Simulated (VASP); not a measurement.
# SrBeF4 (P1) in VASP: a series of runs

Runs on SrBeF4. Level: LDA. Tasks: single point.

All numbers are computed with VASP 6.6.1; they aren't measurements. Logs are shortened: lines on timing, memory, paths and dates and some standing lists are left out, and cuts for length are marked.

## 1. The cell of the first run

The typed cell holds 12 atoms: a = 5.549 Å, b = 5.549 Å, c = 6.627 Å, α = 65.25°, β = 65.25°, γ = 90.00°.

## 2. Single point, LDA

The input, INCAR:

```
SYSTEM = SrBeF4
PREC = Accurate
ENCUT = 520
EDIFF = 1E-6
ISMEAR = -1
SIGMA = 0.05
LREAL = .FALSE.
LASPH = .TRUE.
NELM = 60
ALGO = Normal
ISIF = 2
LWAVE = .FALSE.
LCHARG = .FALSE.
GGA = CA
NBANDS = 52
```

The input, KPOINTS:

```
regular mesh
0
G
  3 3 3
  0 0 0
```

The input, POSCAR:

```
SrBeF4
1.0
    0.0000000000      5.5487460000      0.0000000000
    5.5487460000      0.0000000000      0.0000000000
    2.7743730000      2.7743730000     -5.3404120000
Be F Sr
2 8 2
Direct
   -0.0142144125     -0.0437655939      0.0370718589
    0.5073144259      0.5577820451      0.0187833823
    0.4931725015      0.4396858218      0.7597132955
    0.5648840296      0.2489620177      0.1775226331
    0.7749056719      0.7801679420      0.8370717465
    0.2534002769      0.5241410894      0.2227790665
    0.9674223951      0.2811979761      0.7798857092
    0.0477532191      0.0040559585      0.2129466790
    0.2249322436      0.9640237429      0.7670818281
    0.7003326867      0.7369867343      0.2177590418
    0.7537619579      0.2570706334      0.4817922288
    0.2437478678      0.7467546733      0.5125950957
```

Potentials or basis: VASP PAW LDA potentials, release 64 (Be, F, Sr_sv).

Command:

```
cat potpaw_LDA.64/Be/POTCAR potpaw_LDA.64/F/POTCAR potpaw_LDA.64/Sr_sv/POTCAR > POTCAR
mpirun -np 1 vasp_std > vasp.out
```

OUTCAR:

```text
SYSTEM = SrBeF4
   PREC = Accurate
   ENCUT = 520
   EDIFF = 1E-6
   ISMEAR = -1
   LREAL = .FALSE.
   LASPH = .TRUE.
   NELM = 60
   ISIF = 2
   GGA = CA

 ion  position               nearest neighbor table
   1  0.986  0.956  0.037-   8 1.46  10 1.62   9 1.71   7 1.93  11 3.56  12 3.75  11 3.75
   2  0.507  0.558  0.019-   6 1.43   5 1.56   4 1.71   3 2.11  12 3.58  11 3.65  11 3.74
   3  0.493  0.440  0.760-   2 2.11  11 2.42  12 2.66
   4  0.565  0.249  0.178-   2 1.71  11 2.65  12 2.72
   5  0.775  0.780  0.837-   2 1.56  12 2.66  11 2.75
   6  0.253  0.524  0.223-   2 1.43  11 2.59  12 2.67
   7  0.967  0.281  0.780-   1 1.93  12 2.46  11 2.74
   8  0.048  0.004  0.213-   1 1.46  12 2.57  11 2.73
   9  0.225  0.964  0.767-   1 1.71  12 2.42  11 2.76
  10  0.700  0.737  0.218-   1 1.62  12 2.49  11 2.60
  11  0.754  0.257  0.482-   3 2.42   6 2.59  10 2.60   4 2.65   8 2.73   7 2.74   5 2.75   9 2.76
                             1 3.56   2 3.65   2 3.74   1 3.75  12 3.89  12 3.93  12 3.93  12 3.97
  12  0.244  0.747  0.513-   9 2.42   7 2.46  10 2.49   8 2.57   3 2.66   5 2.66   6 2.67   4 2.72
                             2 3.58   1 3.75  11 3.89  11 3.93  11 3.93  11 3.97

  LATTYP: Found a body centered tetragonal cell.
 ALAT       =     5.5487460000
 C/A-ratio  =     1.9249077179

  Lattice vectors:

 A1 = (  -2.7743730000,   2.7743730000,   5.3404120000)
 A2 = (   2.7743730000,  -2.7743730000,   5.3404120000)
 A3 = (   2.7743730000,   2.7743730000,  -5.3404120000)

Analysis of symmetry for initial positions (statically):
=====================================================================
 Subroutine PRICEL returns:
 Original cell was already a primitive cell.

 Routine SETGRP: Setting up the symmetry group for a
 body centered tetragonal supercell.

 Subroutine GETGRP returns: Found  1 space group operations
 (whereof  1 operations were pure point group operations)
 out of a pool of 16 trial point group operations.

The static configuration has the point symmetry C_1 .

Analysis of symmetry for dynamics (positions and initial velocities):
=====================================================================
 Subroutine PRICEL returns:
 Original cell was already a primitive cell.

 Routine SETGRP: Setting up the symmetry group for a
 body centered tetragonal supercell.

 Subroutine GETGRP returns: Found  1 space group operations
 (whereof  1 operations were pure point group operations)
 out of a pool of 16 trial point group operations.

The dynamic configuration has the point symmetry C_1 .

 Subroutine INISYM returns: Found  1 space group operations
 (whereof  1 operations are pure point group operations),
 and found     1 'primitive' translations

----------------------------------------------------------------------------------------

                                     Primitive cell

  volume of cell :     164.4237

  direct lattice vectors                    reciprocal lattice vectors
     0.000000000  5.548746000  0.000000000     0.000000000  0.180220900  0.093625735
     5.548746000  0.000000000  0.000000000     0.180220900  0.000000000  0.093625735
     2.774373000  2.774373000 -5.340412000     0.000000000  0.000000000 -0.187251470

  length of vectors
     5.548746000  5.548746000  6.626785904     0.203089515  0.203089515  0.187251470

  position of ions in fractional coordinates (direct lattice)
     0.985785587  0.956234406  0.037071859
     0.507314426  0.557782045  0.018783382
     0.493172501  0.439685822  0.759713295
     0.564884030  0.248962018  0.177522633
     0.774905672  0.780167942  0.837071747
     0.253400277  0.524141089  0.222779067
     0.967422395  0.281197976  0.779885709
     0.047753219  0.004055958  0.212946679
     0.224932244  0.964023743  0.767081828
     0.700332687  0.736986734  0.217759042
     0.753761958  0.257070633  0.481792229
     0.243747868  0.746754673  0.512595096

  ion indices of the primitive-cell ions
   primitive index   ion index
                 1           1
                 2           2
                 3           3
                 4           4
                 5           5
                 6           6
                 7           7
                 8           8
                 9           9
                10          10
                11          11
                12          12

----------------------------------------------------------------------------------------

 KPOINTS: regular mesh

Automatic generation of k-mesh.
 Grid dimensions read from file:
 generate k-points for:    3    3    3

 Generating k-lattice:

  Cartesian coordinates                     Fractional coordinates (reciprocal lattice)
     0.000000000  0.060073633  0.031208578     0.333333333  0.000000000  0.000000000
     0.060073633  0.000000000  0.031208578     0.000000000  0.333333333  0.000000000
     0.000000000  0.000000000 -0.062417157     0.000000000  0.000000000  0.333333333

  Length of vectors
     0.067696505  0.067696505  0.062417157

  Shift w.r.t. Gamma in fractional coordinates (k-lattice)
     0.000000000  0.000000000  0.000000000

 Subroutine IBZKPT returns following result:
 ===========================================

 Found     14 irreducible k-points:

 Following reciprocal coordinates:
            Coordinates               Weight
  0.000000  0.000000  0.000000      1.000000
  0.333333  0.000000  0.000000      2.000000
  0.000000 -0.333333 -0.333333      2.000000
 -0.333333  0.000000 -0.333333      2.000000
  0.000000  0.333333  0.000000      2.000000
  0.333333  0.333333  0.000000      2.000000
  0.333333 -0.333333 -0.333333      2.000000
 -0.333333 -0.333333  0.333333      2.000000
 -0.333333  0.333333 -0.333333      2.000000
 -0.333333  0.333333  0.000000      2.000000
  0.333333  0.333333  0.333333      2.000000
  0.000000  0.000000  0.333333      2.000000
 -0.333333  0.000000  0.333333      2.000000
  0.000000  0.333333 -0.333333      2.000000
   k-points           NKPTS =     14   k-points in BZ     NKDIM =     14   number of bands    NBANDS=     52
   number of dos      NEDOS =    301   number of ions     NIONS =     12
   total plane-waves  NPLWV =  88200
   dimension x,y,z NGX =    42 NGY =   42 NGZ =   50
   dimension x,y,z NGXF=    84 NGYF=   84 NGZF=  100
   ions per type =               2   8   2
   NGX,Y,Z   is equivalent  to a cutoff of  12.58, 12.58, 12.54 a.u.
   NGXF,Y,Z  is equivalent  to a cutoff of  25.17, 25.17, 25.09 a.u.
 SYSTEM =  SrBeF4
   PREC   = accura    normal or accurate (medium, high low for compatibility)
   ISTART =      0    job   : 0-new  1-cont  2-samecut
   ICHARG =      2    charge: 1-file 2-atom 10-const
   ISPIN  =      1    spin polarized calculation?
   LNONCOLLINEAR =      F non collinear calculations
   LSORBIT =      F    spin-orbit coupling
   LASPH  =      T    aspherical Exc in radial PAW
   ENCUT  =  520.0 eV  38.22 Ry    6.18 a.u.  10.32 10.32 12.32*2*pi/ulx,y,z
   NELM   =     60;   NELMIN=  2; NELMDL= -5     # of ELM steps
   EDIFF  = 0.1E-05   stopping-criterion for ELM
   LREAL  =      F    real-space projection
   EDIFFG = 0.1E-04   stopping-criterion for IOM
   NSW    =      0    number of steps for IOM
   IBRION =     -1    ionic relax: 0-MD 1-quasi-New 2-CG
   NFREE  =      0    steps in history (QN), initial steepest desc. (CG)
   ISIF   =      2    stress and relaxation
   ISYM   =      2    0-nonsym 1-usesym 2-fastsym
   POTIM  = 0.5000    time-step for ionic-motion
   TEBEG  =    0.0;   TEEND  =   0.0 temperature during run
   PSTRESS=    0.0 pullay stress
   NELECT =      80.0000    total number of electrons
   NUPDOWN=      -1.0000    fix difference up-down
   EMIN   =  10.00;   EMAX   =-10.00  energy-range for DOS
   EFERMI =   0.00;   METHOD = LEGACY
   ISMEAR =    -1;   SIGMA  =   0.05  broadening in eV -4-tet -1-fermi 0-gaus
   EFERMI_NEDOS =   21; number of points for ismear=-14 and -15
   IALGO  =     38    algorithm
   IMIX   =      4    mixing-type and parameters
     AMIX     =   0.40;   BMIX     =  1.00
     AMIX_MAG =   1.60;   BMIX_MAG =  1.00
  volume/ion in A,a.u.               =      13.70        92.47
  Fermi-wavevector in a.u.,A,eV,Ry     =   1.287607  2.433224 22.557533  1.657932
  Thomas-Fermi vector in A             =   2.419611
   LORBIT       =      0    0 simple, 1 ext, 2 COOP (PROOUT), +10 PAW based schemes
   GGA     = CA    functional components
   LHFCALC =     F    Hartree Fock is set to
   AEXX    =    0.0000 exact exchange contribution
   IVDW    =     0    specifies the selected vdW correction
   LEPSILON=     F    determine dielectric tensor
   LRPA    =     F    only Hartree local field effects (RPA)
 non-spin polarized calculation
  energy-cutoff  :      520.00
  volume of cell :      164.42
 maximum number of plane-waves:      4444
 NGX is ok and might be reduce to    42

 number of electron      80.0000001 magnetization

 Free energy of the ion-electron system (eV)
  ---------------------------------------------------
  ext. energy  EPLUGINS =         0.00000000
  ---------------------------------------------------
  free energy    TOTEN  =       -71.21580566 eV

  energy without entropy =      -71.21580566  energy(sigma->0) =      -71.21580566

 E-fermi :   0.3625     XC(G=0):  -9.7354

 val. band max:       -0.8299506690   @ k =   0.0000   0.0000   0.3333
 cond. band min:       3.9252580302   @ k =   0.0000   0.0000   0.0000
 fundamental gap:      4.7552086992
 Fermi energy:         0.3625005033

 k-point     1 :       0.0000    0.0000    0.0000
  band No.  band energies     occupation
      1     -33.2395      2.00000
      2     -32.7167      2.00000
      3     -23.1354      2.00000
      4     -22.7638      2.00000
      5     -22.3284      2.00000
      6     -21.8965      2.00000
[... 44 lines left out ...]
     51       8.9252      0.00000
     52       9.3119      0.00000
[... 713 lines left out ...]
     51       8.4210      0.00000
     52       8.7374      0.00000

------------------------ aborting loop because EDIFF is reached ----------------------------------------

  FORCE on cell =-STRESS in cart. coord.  units (eV):
  Direction    XX          YY          ZZ          XY          YZ          ZX
  --------------------------------------------------------------------------------------
  -------------------------------------------------------------------------------------
  Total       -6.4837175     -4.9040571    -15.0926191     -1.1270828      0.5803005     -2.7457182
  in kB      -63.1786311    -47.7861067   -147.0654785    -10.9825183      5.6545636    -26.7548237
  external PRESSURE =     -86.0100721 kB  Pullay stress =       0.0000000 kB

 VOLUME and BASIS-vectors are now :
 -----------------------------------------------------------------------------
  energy-cutoff  :      520.00
  volume of cell :      164.42
      direct lattice vectors                 reciprocal lattice vectors
     0.000000000  5.548746000  0.000000000     0.000000000  0.180220900  0.093625735
     5.548746000  0.000000000  0.000000000     0.180220900  0.000000000  0.093625735
     2.774373000  2.774373000 -5.340412000     0.000000000  0.000000000 -0.187251470

 POSITION                                       TOTAL-FORCE (eV/Angst)
 -----------------------------------------------------------------------------------
      5.40875      5.57272     -0.19798         0.211444     -1.601733      2.497247
      3.14710      2.86707     -0.10031        -2.702987      2.245078      1.133329
      4.54743      4.84422     -4.05718         1.053166     -0.165092      0.141524
      1.87394      3.62691     -0.94804         0.736926      0.220935     -0.402083
      6.65130      6.62210     -4.47031        -0.735550     -1.793797      0.699841
      3.52640      2.02413     -1.18973         1.257253     -1.691293     -0.674725
      3.72399      7.53167     -4.16491         0.121522     -0.039720     -0.134995
      0.61330      0.85576     -1.13722         0.442421      0.565188     -0.635731
      7.47729      3.37626     -4.09653        -0.502401      1.170204     -1.169147
      4.69350      4.49011     -1.16292         0.142385      1.064035     -0.251995
      2.76309      5.51911     -2.57297         0.330515     -0.065713     -0.706155
      5.56568      2.77462     -2.73747        -0.354694      0.091908     -0.497111
 -----------------------------------------------------------------------------------
    total drift:                                0.001753     -0.001178     -0.001488

  FREE ENERGIE OF THE ION-ELECTRON SYSTEM (eV)
  ---------------------------------------------------
  free  energy   TOTEN  =       -71.2158056635 eV

  energy  without entropy=      -71.2158056635  energy(sigma->0) =      -71.21580566
```

Run time: 2.3 min. Hardware: 1 thread of AMD EPYC (Zen 3), shared host; peak memory 0.25 GiB.

Results:

```
Free energy            : -71.2158 eV
Pressure               : -8.6 GPa
Largest force          : 3.692 eV/Å
Band gap on the k mesh : 4.76 eV (least direct gap 4.76 eV)
```

Forces on the atoms (eV/Å):
```
Be   0.211 -1.602  2.497
Be  -2.703  2.245  1.133
F    1.053 -0.165  0.142
F    0.737  0.221 -0.402
F   -0.736 -1.794  0.700
F    1.257 -1.691 -0.675
F    0.122 -0.040 -0.135
F    0.442  0.565 -0.636
F   -0.502  1.170 -1.169
F    0.142  1.064 -0.252
Sr   0.331 -0.066 -0.706
Sr  -0.355  0.092 -0.497
```

Stress tensor (GPa, compression positive):
```
 -6.32  -1.10  -2.68
 -1.10  -4.78   0.57
 -2.68   0.57 -14.71
```

Caveat: the k points lie up to 0.43 Å⁻¹ apart; forces of over 1 eV/Å act on the atoms, so gaps and moduli don't describe the material at rest.

## 3. Single point, LDA

The input, INCAR:

```
SYSTEM = SrBeF4
PREC = Accurate ; ENCUT = 520
EDIFF = 1E-6 ; ISMEAR = -1
SIGMA = 0.05 ; LREAL = .FALSE.
LASPH = .TRUE. ; NELM = 100
ALGO = Normal ; ISIF = 2
LWAVE = .FALSE. ; LCHARG = .FALSE.
NBANDS = 52
```

KPOINTS is that of step 2.

The input, POSCAR:

```
SrBeF4
1.0
    0.0000000000      5.5487460000      0.0000000000
    5.5487460000      0.0000000000      0.0000000000
    2.7743730000      2.7743730000     -5.3404120000
Be F Sr
2 8 2
Direct
   -0.0255463608      0.0124063586     -0.0436868916
    0.5321732484      0.5159607565     -0.0055793448
    0.4950100642      0.4826123080      0.7876427886
    0.6118028387      0.2540140698      0.1558789846
    0.7151610733      0.7753584584      0.8690406283
    0.2608362047      0.5294098608      0.1980008284
    0.9880762413      0.2773733185      0.7990381641
    0.0719159743     -0.0126175401      0.1849868512
    0.1581966410      0.9332153569      0.7678585472
    0.7193585286      0.7797606447      0.1982848889
    0.7529000177      0.2600637985      0.4720212598
    0.2368496273      0.7250291187      0.5240198696
```

Potentials or basis: VASP PAW LDA potentials, release 64 (Be, F, Sr_sv).

Command:

```
cat potpaw_LDA.64/Be/POTCAR potpaw_LDA.64/F/POTCAR potpaw_LDA.64/Sr_sv/POTCAR > POTCAR
mpirun -np 1 vasp_std > vasp.out
```

Run time: 2.3 min. Hardware: 1 thread of AMD EPYC (Zen 3), shared host; peak memory 0.26 GiB.

The run converged. Its results:

| Property | Result |
| --- | --- |
| Free energy | -71.0061 eV |
| Pressure | -2.9 GPa |
| Largest force | 4.653 eV/Å |
| Band gap on the k mesh | 4.36 eV (least direct gap 4.38 eV) |

Forces in eV/Å, atoms in the order of the input:
```
Be  -1.667  1.101 -4.202
Be  -0.942 -0.840 -1.271
F   -0.628 -0.373  0.950
F    0.825 -0.092 -0.998
F    0.537 -0.171  2.551
F   -0.293 -0.607 -0.955
F    2.771 -1.399  2.307
F    0.888  0.558 -0.077
F   -0.880  1.944  0.795
F   -0.428 -0.379 -1.257
Sr   0.105  0.295  0.684
Sr  -0.288 -0.036  1.474
```

Stress tensor (GPa, compression positive):
```
  3.02   0.88   0.07
  0.88  -0.36   1.57
  0.07   1.57 -11.29
```

Levels at points of the mesh, in eV from the valence-band top:
| k point | band 37 | band 38 | band 39 | band 40 | band 41 | band 42 | band 43 | band 44 |
| --- | --- | --- | --- | --- | --- | --- | --- | --- |
| (0.00, 0.00, 0.00) | -1.34 | -1.20 | -0.83 | -0.02 | 4.36 | 5.37 | 6.33 | 6.77 |

Caveat: the k points lie up to 0.43 Å⁻¹ apart; forces of over 1 eV/Å act on the atoms, so gaps and moduli don't describe the material at rest. A k mesh can miss the band edges.

## 4. Single point, LDA

The input, INCAR:

```
SYSTEM = SrBeF4
PREC = Accurate ; ENCUT = 520
EDIFF = 1E-6 ; ISMEAR = -1
SIGMA = 0.05 ; LREAL = .FALSE.
LASPH = .TRUE. ; NELM = 60
ALGO = Normal ; ISIF = 2
LWAVE = .FALSE. ; LCHARG = .TRUE.
LELF = .TRUE. ; LVHAR = .TRUE.
NBANDS = 52
```

The input, KPOINTS:

```
Automatic mesh
0
G
  3 3 3
  0 0 0
```

The input, POSCAR:

```
SrBeF4
1.0
    0.0000000000      5.5487460000      0.0000000000
    5.5487460000      0.0000000000      0.0000000000
    2.7743730000      2.7743730000     -5.3404120000
Be F Sr
2 8 2
Direct
   -0.0566375704     -0.0151016991      0.0098542959
    0.4672912226      0.5356477486     -0.0138940591
    0.4793333394      0.5357183316      0.7466908920
    0.6542916317      0.2205658854      0.1856530919
    0.6952987979      0.8218043183      0.8007389692
    0.2296624138      0.5241691366      0.2067362968
    0.9787338444      0.3292108711      0.7678151049
    0.1207004836      0.0339542170      0.1443132103
    0.1882111737      0.9062177287      0.7545384139
    0.6686412546      0.8106830781      0.2375273668
    0.7448825851      0.2617399075      0.4675927625
    0.2243793845      0.7141159845      0.5274538743
```

Command:

```
cat potpaw_LDA.64/Be/POTCAR potpaw_LDA.64/F/POTCAR potpaw_LDA.64/Sr_sv/POTCAR > POTCAR
mpirun -np 1 vasp_std > vasp.out
```

Wall time 2.5 min (1 thread of AMD EPYC (Zen 3), shared host); peak memory 0.25 GiB.

The run converged. Its results:

```yaml
Free_energy: -69.9595 eV
Pressure: -4.0 GPa
Largest_force: 3.748 eV/Å
Band_gap_on_the_k_mesh: 5.36 eV (least direct gap 5.37 eV)
```

Forces on the atoms (eV/Å):
```
Be   1.538  1.015  0.546
Be   0.366  0.709  1.835
F   -1.437  0.077 -0.782
F    2.180 -1.477  0.109
F    0.107  0.374 -0.850
F   -0.409 -0.051 -0.291
F   -3.261 -0.731 -1.697
F   -0.496 -1.020  0.201
F    2.669  0.002 -2.137
F   -2.459  1.274  1.084
Sr   0.085  0.330 -0.608
Sr   1.117 -0.503  2.590
```

Stress tensor (GPa, compression positive):
```
  1.70   2.74   0.17
  2.74  -3.68   1.33
  0.17   1.33 -10.16
```

Levels at points of the mesh, in eV from the valence-band top:
```tsv
k point	band 38	band 39	band 40	band 41	band 42	band 43
(0.00, 0.00, 0.00)	-0.41	-0.18	-0.01	5.36	6.98	7.84
```

Caveat: the k points lie up to 0.43 Å⁻¹ apart; forces of over 1 eV/Å act on the atoms, so gaps and moduli don't describe the material at rest. A k mesh can miss the band edges.

## 5. The runs side by side

```csv
cell,gap on the mesh (eV),pressure (GPa),largest force (eV/Å)
"as given, atomic positions A",4.76,-8.6,3.69
"as given, atomic positions B",4.36,-2.9,4.65
"as given, atomic positions C",5.36,-4.0,3.75
```

Alike in all rows: task single point; level LDA; potentials or basis VASP PAW LDA potentials, release 64 (Be, F, Sr_sv); no spin polarisation; k mesh 3 × 3 × 3; cutoff (eV) 520; smearing fermi-dirac 0.05 eV.

Caveats: all runs use coarse meshes; forces of over 1 eV/Å act on the atoms, so gaps and moduli don't describe the material at rest.

Absolute energies hang on the potentials; compare differences alone.
